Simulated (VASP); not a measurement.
# SnO2 (Fm-3m) in VASP: notebook

SnO2 is run at these levels: r2SCAN50, HF; tasks: single point.

Program: VASP 6.6.1. These are calculated values, not measurements. Logs are shortened: lines on timing, memory, paths and dates and some standing lists are left out, and cuts for length are marked.

### 1 The cell of the first run

The structure is cubic, space group Fm-3m (No. 225). Conventional cell: a = 5.148 Å, b = 5.148 Å, c = 5.148 Å, α = 90.00°, β = 90.00°, γ = 90.00°. Sn (site symmetry m-3m) has 8 O at 2.23 Å within 2.9 Å. O (site symmetry -43m) has 4 Sn at 2.23 Å and 6 O at 2.57 Å within 2.9 Å.

### 2 Single point, r2SCAN50

POSCAR

```
SnO2
1.0
    0.0000000000      2.5741500000      2.5741500000
    2.5741500000      0.0000000000      2.5741500000
    2.5741500000      2.5741500000      0.0000000000
Sn O
1 2
Direct
    0.0000000000      0.0000000000      0.0000000000
    0.7500000000      0.7500000000      0.7500000000
    0.2500000000      0.2500000000      0.2500000000
```

INCAR.step1

```
PREC = Accurate
ENCUT = 520
EDIFF = 1E-5
ISMEAR = -1
SIGMA = 0.05
LREAL = F
LASPH = T
NELM = 100
ALGO = Normal
ISIF = 2
LWAVE = T
LCHARG = F
GGA = PE
NBANDS = 20
```

INCAR.step2

```
PREC = Accurate
ENCUT = 520
EDIFF = 1E-6
ISMEAR = -1
SIGMA = 0.05
LREAL = F
LASPH = T
NELM = 100
ALGO = Normal
ISIF = 2
LWAVE = F
LCHARG = F
METAGGA = R2SCAN
LHFCALC = T
AEXX = 0.5
LMIXTAU = T
PRECFOCK = Normal
ISTART = 1
NBANDS = 20
```

KPOINTS

```
regular mesh
0
Gamma
  5 5 5
```

Potentials or basis: VASP PAW PBE potentials, release 64 (Sn_d, O).

On the command line:

```
> cat potpaw_PBE.64/Sn_d/POTCAR potpaw_PBE.64/O/POTCAR > POTCAR
> cp INCAR.step1 INCAR
> mpirun -np 1 vasp_std > vasp.out
> cp INCAR.step2 INCAR
> mpirun -np 1 vasp_std > vasp.out
```

OUTCAR:

```text
PREC = Accurate
   ENCUT = 520
   EDIFF = 1E-6
   ISMEAR = -1
   LREAL = F
   LASPH = T
   NELM = 100
   ISIF = 2
   METAGGA = R2SCAN
   LHFCALC = T
   AEXX = 0.5
   PRECFOCK = Normal
   ISTART = 1

 ion  position               nearest neighbor table
   1  0.000  0.000  0.000-   2 2.23   3 2.23   2 2.23   2 2.23   2 2.23   3 2.23   3 2.23   3 2.23

   2  0.750  0.750  0.750-   1 2.23   1 2.23   1 2.23   1 2.23
   3  0.250  0.250  0.250-   1 2.23   1 2.23   1 2.23   1 2.23

  LATTYP: Found a face centered cubic cell.
 ALAT       =     5.1483000000

  Lattice vectors:

 A1 = (   0.0000000000,   2.5741500000,   2.5741500000)
 A2 = (   2.5741500000,   0.0000000000,   2.5741500000)
 A3 = (   2.5741500000,   2.5741500000,   0.0000000000)

Analysis of symmetry for initial positions (statically):
=====================================================================
 Subroutine PRICEL returns:
 Original cell was already a primitive cell.

 Routine SETGRP: Setting up the symmetry group for a
 face centered cubic supercell.

 Subroutine GETGRP returns: Found 48 space group operations
 (whereof 48 operations were pure point group operations)
 out of a pool of 48 trial point group operations.

The static configuration has the point symmetry O_h .

Analysis of symmetry for dynamics (positions and initial velocities):
=====================================================================
 Subroutine PRICEL returns:
 Original cell was already a primitive cell.

 Routine SETGRP: Setting up the symmetry group for a
 face centered cubic supercell.

 Subroutine GETGRP returns: Found 48 space group operations
 (whereof 48 operations were pure point group operations)
 out of a pool of 48 trial point group operations.

The dynamic configuration has the point symmetry O_h .

 Subroutine INISYM returns: Found 48 space group operations
 (whereof 48 operations are pure point group operations),
 and found     1 'primitive' translations

----------------------------------------------------------------------------------------

                                     Primitive cell

  volume of cell :      34.1139

  direct lattice vectors                    reciprocal lattice vectors
[... 76 lines left out ...]
   EDIFFG = 0.1E-04   stopping-criterion for IOM
   NSW    =      0    number of steps for IOM
   IBRION =     -1    ionic relax: 0-MD 1-quasi-New 2-CG
   NFREE  =      0    steps in history (QN), initial steepest desc. (CG)
   ISIF   =      2    stress and relaxation
   ISYM   =      3    0-nonsym 1-usesym 2-fastsym
   POTIM  = 0.5000    time-step for ionic-motion
   TEBEG  =    0.0;   TEEND  =   0.0 temperature during run
   PSTRESS=    0.0 pullay stress
   NELECT =      26.0000    total number of electrons
   NUPDOWN=      -1.0000    fix difference up-down
   EMIN   =  10.00;   EMAX   =-10.00  energy-range for DOS
   EFERMI =   0.00;   METHOD = LEGACY
   ISMEAR =    -1;   SIGMA  =   0.05  broadening in eV -4-tet -1-fermi 0-gaus
   EFERMI_NEDOS =   21; number of points for ismear=-14 and -15
   IALGO  =     38    algorithm
   IMIX   =      1    mixing-type and parameters
     AMIX     =   0.40;   BMIX     =  1.00
     AMIX_MAG =   1.60;   BMIX_MAG =  1.00
  volume/ion in A,a.u.               =      11.37        76.74
  Fermi-wavevector in a.u.,A,eV,Ry     =   1.495393  2.825884 30.425363  2.236201
  Thomas-Fermi vector in A             =   2.607544
   LORBIT       =      0    0 simple, 1 ext, 2 COOP (PROOUT), +10 PAW based schemes
   METAGGA = R2SCAN    functional components
   LHFCALC =     T    Hartree Fock is set to
   PRECFOCK=normal    Normal, Fast or Accurate (Low or Medium for compatibility)
   ENCUT4O =  -1.0   cutoff for four orbital integrals eV
   NKREDX  =     1    reduce k-point grid by
   NKREDY  =     1    reduce k-point grid by
   NKREDZ  =     1    reduce k-point grid by
   AEXX    =    0.5000 exact exchange contribution
   HFSCREEN=    0.0000 screening length (either q_TF or 0.3 A-1)
   HFSCREENC=   0.0000 screening length for correlation (either q_TF or 0.3 A-1)
   ENCUTFOCK=  -1.0 apply spherical cutoff to Coloumb kernel
   IVDW    =     0    specifies the selected vdW correction
   LEPSILON=     F    determine dielectric tensor
   LRPA    =     F    only Hartree local field effects (RPA)
 non-spin polarized calculation
  energy-cutoff  :      520.00
  volume of cell :       34.11
 maximum number of plane-waves:       941
  NGX = 24; NGY = 24; NGZ = 24

 number of electron      25.9999992 magnetization

 Free energy of the ion-electron system (eV)
  ---------------------------------------------------
  ext. energy  EPLUGINS =         0.00000000
  ---------------------------------------------------
  free energy    TOTEN  =       -42.79988555 eV

  energy without entropy =      -42.79988555  energy(sigma->0) =      -42.79988555

 E-fermi :   5.3746     XC(G=0):  -6.8897

 val. band max:        4.1445252877   @ k =  -0.4000   0.4000   0.0000
 cond. band min:       8.6496415686   @ k =   0.0000   0.0000   0.0000
 fundamental gap:      4.5051162809
 Fermi energy:         5.3746061258

 k-point     1 :       0.0000    0.0000    0.0000
  band No.  band energies     occupation
      1     -19.7068      2.00000
      2     -19.7068      2.00000
      3     -19.7068      2.00000
      4     -19.4947      2.00000
      5     -19.4947      2.00000
      6     -18.7088      2.00000
[... 219 lines left out ...]
     19      26.2004      0.00000
     20      28.8195      0.00000

------------------------ aborting loop because EDIFF is reached ----------------------------------------

  FORCE on cell =-STRESS in cart. coord.  units (eV):
  Direction    XX          YY          ZZ          XY          YZ          ZX
  --------------------------------------------------------------------------------------
  -------------------------------------------------------------------------------------
  Total       -5.0701159     -5.0701159     -5.0701159     -0.0000000      0.0000000      0.0000000
  in kB     -238.1205763   -238.1205763   -238.1205763     -0.0000000      0.0000000      0.0000000
  external PRESSURE =    -238.1205763 kB  Pullay stress =       0.0000000 kB

 VOLUME and BASIS-vectors are now :
 -----------------------------------------------------------------------------
  energy-cutoff  :      520.00
  volume of cell :       34.11
      direct lattice vectors                 reciprocal lattice vectors
     0.000000000  2.574150000  2.574150000    -0.194238875  0.194238875  0.194238875
     2.574150000  0.000000000  2.574150000     0.194238875 -0.194238875  0.194238875
     2.574150000  2.574150000  0.000000000     0.194238875  0.194238875 -0.194238875

 POSITION                                       TOTAL-FORCE (eV/Angst)
 -----------------------------------------------------------------------------------
      0.00000      0.00000      0.00000        -0.000000     -0.000000     -0.000000
      3.86123      3.86123      3.86123        -0.000000     -0.000000     -0.000000
      1.28707      1.28707      1.28707         0.000000      0.000000      0.000000
 -----------------------------------------------------------------------------------
    total drift:                               -0.000000      0.000000      0.000000

  FREE ENERGIE OF THE ION-ELECTRON SYSTEM (eV)
  ---------------------------------------------------
  free  energy   TOTEN  =       -42.7998855492 eV

  energy  without entropy=      -42.7998855492  energy(sigma->0) =      -42.79988555
```

OUTCAR.step1:

```text
PREC = Accurate
   ENCUT = 520
   EDIFF = 1E-5
   ISMEAR = -1
   LREAL = F
   LASPH = T
[... 437 lines left out ...]
      0.00000      0.00000      0.00000        -0.000000      0.000000     -0.000000
      3.86123      3.86123      3.86123        -0.000000     -0.000000     -0.000000
      1.28707      1.28707      1.28707         0.000000      0.000000      0.000000
 -----------------------------------------------------------------------------------
    total drift:                               -0.000000     -0.000000      0.000000

  FREE ENERGIE OF THE ION-ELECTRON SYSTEM (eV)
  ---------------------------------------------------
  free  energy   TOTEN  =       -17.9153585389 eV

  energy  without entropy=      -17.9118244197  energy(sigma->0) =      -17.91359148
```

Run time: 54 min. Hardware: 1 thread of Intel Xeon Platinum 8175M at 2.50GHz (Skylake/Cascade Lake), shared host; peak memory 0.18 GiB.

Results:

| Quantity | Value |
| --- | --- |
| Free energy | -42.7999 eV |
| Pressure | -23.8 GPa |
| Band gap on the k mesh | 4.51 eV (least direct gap 5.82 eV) |

Caveat: the k points lie up to 0.42 Å⁻¹ apart; the PAW data sets were made with another functional, which shifts forces and pressure a little; spin-orbit coupling is left out, which moves the levels of the heavy elements; an odd mesh through Γ misses points on the zone boundary, where band edges can lie.

### 3 Single point, HF

POSCAR is that of step 2.

INCAR.step1

```
  PREC = Accurate
  ENCUT = 520
  EDIFF = 1E-5
  ISMEAR = -1
  SIGMA = 0.05
  LREAL = False
  LASPH = True
  NELM = 100
  ALGO = Normal
  ISIF = 2
  LWAVE = True
  LCHARG = False
  NBANDS = 20
  GGA = PE
```

INCAR.step2

```
  PREC = Accurate
  ENCUT = 520
  EDIFF = 1E-7
  ISMEAR = -1
  SIGMA = 0.05
  LREAL = False
  LASPH = True
  NELM = 100
  ALGO = Normal
  ISIF = 2
  LWAVE = False
  LCHARG = False
  GGA = PE
  LHFCALC = True
  AEXX = 1.0
  ALDAC = 0.0
  AGGAC = 0.0
  PRECFOCK = Normal
  NBANDS = 20
  ISTART = 1
```

KPOINTS

```
Automatic mesh
0
Gamma
  5 5 5
```

Potentials or basis: VASP PAW PBE potentials, release 64 (Sn_d, O).

On the command line:

```
> cat potpaw_PBE.64/Sn_d/POTCAR potpaw_PBE.64/O/POTCAR > POTCAR
> cp INCAR.step1 INCAR
> mpirun -np 1 vasp_std > vasp.out
> cp INCAR.step2 INCAR
> mpirun -np 1 vasp_std > vasp.out
```

OUTCAR:

```text
PREC = Accurate
   ENCUT = 520
   EDIFF = 1E-7
   ISMEAR = -1
   LREAL = False
   LASPH = True
   NELM = 100
   ISIF = 2
   GGA = PE
   LHFCALC = True
   AEXX = 1.0
   PRECFOCK = Normal
   ISTART = 1

 ion  position               nearest neighbor table
   1  0.000  0.000  0.000-   2 2.23   3 2.23   2 2.23   2 2.23   2 2.23   3 2.23   3 2.23   3 2.23

   2  0.750  0.750  0.750-   1 2.23   1 2.23   1 2.23   1 2.23
   3  0.250  0.250  0.250-   1 2.23   1 2.23   1 2.23   1 2.23

  LATTYP: Found a face centered cubic cell.
 ALAT       =     5.1483000000

  Lattice vectors:

 A1 = (   0.0000000000,   2.5741500000,   2.5741500000)
 A2 = (   2.5741500000,   0.0000000000,   2.5741500000)
 A3 = (   2.5741500000,   2.5741500000,   0.0000000000)

Analysis of symmetry for initial positions (statically):
=====================================================================
 Subroutine PRICEL returns:
 Original cell was already a primitive cell.

 Routine SETGRP: Setting up the symmetry group for a
 face centered cubic supercell.

 Subroutine GETGRP returns: Found 48 space group operations
 (whereof 48 operations were pure point group operations)
 out of a pool of 48 trial point group operations.

The static configuration has the point symmetry O_h .

Analysis of symmetry for dynamics (positions and initial velocities):
=====================================================================
 Subroutine PRICEL returns:
 Original cell was already a primitive cell.

 Routine SETGRP: Setting up the symmetry group for a
 face centered cubic supercell.

 Subroutine GETGRP returns: Found 48 space group operations
 (whereof 48 operations were pure point group operations)
 out of a pool of 48 trial point group operations.

The dynamic configuration has the point symmetry O_h .

 Subroutine INISYM returns: Found 48 space group operations
 (whereof 48 operations are pure point group operations),
 and found     1 'primitive' translations

----------------------------------------------------------------------------------------

                                     Primitive cell

  volume of cell :      34.1139

  direct lattice vectors                    reciprocal lattice vectors
     0.000000000  2.574150000  2.574150000    -0.194238875  0.194238875  0.194238875
     2.574150000  0.000000000  2.574150000     0.194238875 -0.194238875  0.194238875
     2.574150000  2.574150000  0.000000000     0.194238875  0.194238875 -0.194238875

  length of vectors
     3.640397842  3.640397842  3.640397842     0.336431600  0.336431600  0.336431600

  position of ions in fractional coordinates (direct lattice)
     0.000000000  0.000000000  0.000000000
     0.750000000  0.750000000  0.750000000
     0.250000000  0.250000000  0.250000000

  ion indices of the primitive-cell ions
   primitive index   ion index
                 1           1
                 2           2
                 3           3

----------------------------------------------------------------------------------------

 KPOINTS: Automatic mesh

Automatic generation of k-mesh.
[... 25 lines left out ...]
  0.400000  0.000000  0.000000      8.000000
  0.200000  0.200000  0.000000      6.000000
  0.400000  0.200000  0.000000     24.000000
 -0.400000  0.200000  0.000000     24.000000
 -0.200000  0.200000  0.000000     12.000000
  0.400000  0.400000  0.000000      6.000000
 -0.400000  0.400000  0.000000     12.000000
 -0.400000  0.400000  0.200000     24.000000
   k-points           NKPTS =     10   k-points in BZ     NKDIM =    125   number of bands    NBANDS=     20
   number of dos      NEDOS =    301   number of ions     NIONS =      3
   total plane-waves  NPLWV =  21952
   dimension x,y,z NGX =    28 NGY =   28 NGZ =   28
   dimension x,y,z NGXF=    56 NGYF=   56 NGZF=   56
   ions per type =               1   2
   NGX,Y,Z   is equivalent  to a cutoff of  12.79, 12.79, 12.79 a.u.
   NGXF,Y,Z  is equivalent  to a cutoff of  25.57, 25.57, 25.57 a.u.
 SYSTEM =  unknown system
   PREC   = accura    normal or accurate (medium, high low for compatibility)
   ISTART =      1    job   : 0-new  1-cont  2-samecut
   ICHARG =      0    charge: 1-file 2-atom 10-const
   ISPIN  =      1    spin polarized calculation?
   LNONCOLLINEAR =      F non collinear calculations
   LSORBIT =      F    spin-orbit coupling
   LASPH  =      T    aspherical Exc in radial PAW
   ENCUT  =  520.0 eV  38.22 Ry    6.18 a.u.   6.77  6.77  6.77*2*pi/ulx,y,z
   NELM   =    100;   NELMIN=  2; NELMDL=  0     # of ELM steps
   EDIFF  = 0.1E-06   stopping-criterion for ELM
   LREAL  =      F    real-space projection
   EDIFFG = 0.1E-05   stopping-criterion for IOM
   NSW    =      0    number of steps for IOM
   IBRION =     -1    ionic relax: 0-MD 1-quasi-New 2-CG
   NFREE  =      0    steps in history (QN), initial steepest desc. (CG)
   ISIF   =      2    stress and relaxation
   ISYM   =      3    0-nonsym 1-usesym 2-fastsym
   POTIM  = 0.5000    time-step for ionic-motion
   TEBEG  =    0.0;   TEEND  =   0.0 temperature during run
   PSTRESS=    0.0 pullay stress
   NELECT =      26.0000    total number of electrons
   NUPDOWN=      -1.0000    fix difference up-down
   EMIN   =  10.00;   EMAX   =-10.00  energy-range for DOS
   EFERMI =   0.00;   METHOD = LEGACY
   ISMEAR =    -1;   SIGMA  =   0.05  broadening in eV -4-tet -1-fermi 0-gaus
   EFERMI_NEDOS =   21; number of points for ismear=-14 and -15
   IALGO  =     38    algorithm
   IMIX   =      1    mixing-type and parameters
     AMIX     =   0.40;   BMIX     =  1.00
     AMIX_MAG =   1.60;   BMIX_MAG =  1.00
  volume/ion in A,a.u.               =      11.37        76.74
  Fermi-wavevector in a.u.,A,eV,Ry     =   1.495393  2.825884 30.425363  2.236201
  Thomas-Fermi vector in A             =   2.607544
   LORBIT       =      0    0 simple, 1 ext, 2 COOP (PROOUT), +10 PAW based schemes
   GGA     = PE    functional components
   LHFCALC =     T    Hartree Fock is set to
   PRECFOCK=normal    Normal, Fast or Accurate (Low or Medium for compatibility)
   ENCUT4O =  -1.0   cutoff for four orbital integrals eV
   NKREDX  =     1    reduce k-point grid by
   NKREDY  =     1    reduce k-point grid by
   NKREDZ  =     1    reduce k-point grid by
   AEXX    =    1.0000 exact exchange contribution
   HFSCREEN=    0.0000 screening length (either q_TF or 0.3 A-1)
   HFSCREENC=   0.0000 screening length for correlation (either q_TF or 0.3 A-1)
   ENCUTFOCK=  -1.0 apply spherical cutoff to Coloumb kernel
   IVDW    =     0    specifies the selected vdW correction
   LEPSILON=     F    determine dielectric tensor
   LRPA    =     F    only Hartree local field effects (RPA)
 non-spin polarized calculation
  energy-cutoff  :      520.00
  volume of cell :       34.11
 maximum number of plane-waves:       941
  NGX = 24; NGY = 24; NGZ = 24

 number of electron      25.9999992 magnetization

 Free energy of the ion-electron system (eV)
  ---------------------------------------------------
  ext. energy  EPLUGINS =         0.00000000
  ---------------------------------------------------
  free energy    TOTEN  =       -41.03180981 eV

  energy without entropy =      -41.03180981  energy(sigma->0) =      -41.03180981

 E-fermi :   3.7814     XC(G=0):   0.0000

 val. band max:        2.4958264084   @ k =  -0.4000   0.4000   0.0000
 cond. band min:      12.1225911954   @ k =   0.0000   0.0000   0.0000
 fundamental gap:      9.6267647870
 Fermi energy:         3.7813816423

 k-point     1 :       0.0000    0.0000    0.0000
  band No.  band energies     occupation
      1     -23.8894      2.00000
      2     -23.8894      2.00000
      3     -23.8894      2.00000
      4     -23.6042      2.00000
      5     -23.6042      2.00000
      6     -23.2007      2.00000
[... 219 lines left out ...]
     19      30.1390      0.00000
     20      32.9511      0.00000

------------------------ aborting loop because EDIFF is reached ----------------------------------------

  FORCE on cell =-STRESS in cart. coord.  units (eV):
  Direction    XX          YY          ZZ          XY          YZ          ZX
  --------------------------------------------------------------------------------------
  -------------------------------------------------------------------------------------
  Total       -4.7347045     -4.7347045     -4.7347045      0.0000000     -0.0000000      0.0000000
  in kB     -222.3678087   -222.3678087   -222.3678087      0.0000000     -0.0000000      0.0000000
  external PRESSURE =    -222.3678087 kB  Pullay stress =       0.0000000 kB

 VOLUME and BASIS-vectors are now :
 -----------------------------------------------------------------------------
  energy-cutoff  :      520.00
  volume of cell :       34.11
      direct lattice vectors                 reciprocal lattice vectors
     0.000000000  2.574150000  2.574150000    -0.194238875  0.194238875  0.194238875
     2.574150000  0.000000000  2.574150000     0.194238875 -0.194238875  0.194238875
     2.574150000  2.574150000  0.000000000     0.194238875  0.194238875 -0.194238875

 POSITION                                       TOTAL-FORCE (eV/Angst)
 -----------------------------------------------------------------------------------
      0.00000      0.00000      0.00000        -0.000000      0.000000      0.000000
      3.86123      3.86123      3.86123         0.000000      0.000000      0.000000
      1.28707      1.28707      1.28707        -0.000000     -0.000000     -0.000000
 -----------------------------------------------------------------------------------
    total drift:                               -0.000000     -0.000000      0.000000

  FREE ENERGIE OF THE ION-ELECTRON SYSTEM (eV)
  ---------------------------------------------------
  free  energy   TOTEN  =       -41.0318098114 eV

  energy  without entropy=      -41.0318098114  energy(sigma->0) =      -41.03180981
```

Run time: 71 min. Hardware: 1 thread of Intel Xeon Platinum 8175M at 2.50GHz (Skylake/Cascade Lake), shared host; peak memory 0.18 GiB.

Results:

- Free energy: -41.0318 eV
- Pressure: -22.2 GPa
- Band gap on the k mesh: 9.63 eV (least direct gap 11.08 eV)

Levels at points of the mesh, in eV from the valence-band top:
| k point | band 11 | band 12 | band 13 | band 14 | band 15 | band 16 |
| --- | --- | --- | --- | --- | --- | --- |
| (0.00, 0.00, 0.00) | -1.45 | -1.45 | -1.45 | 9.63 | 17.43 | 17.43 |

Caveat: the k points lie up to 0.42 Å⁻¹ apart; the PAW data sets were made with another functional, which shifts forces and pressure a little; spin-orbit coupling is left out, which moves the levels of the heavy elements; an odd mesh through Γ misses points on the zone boundary, where band edges can lie.
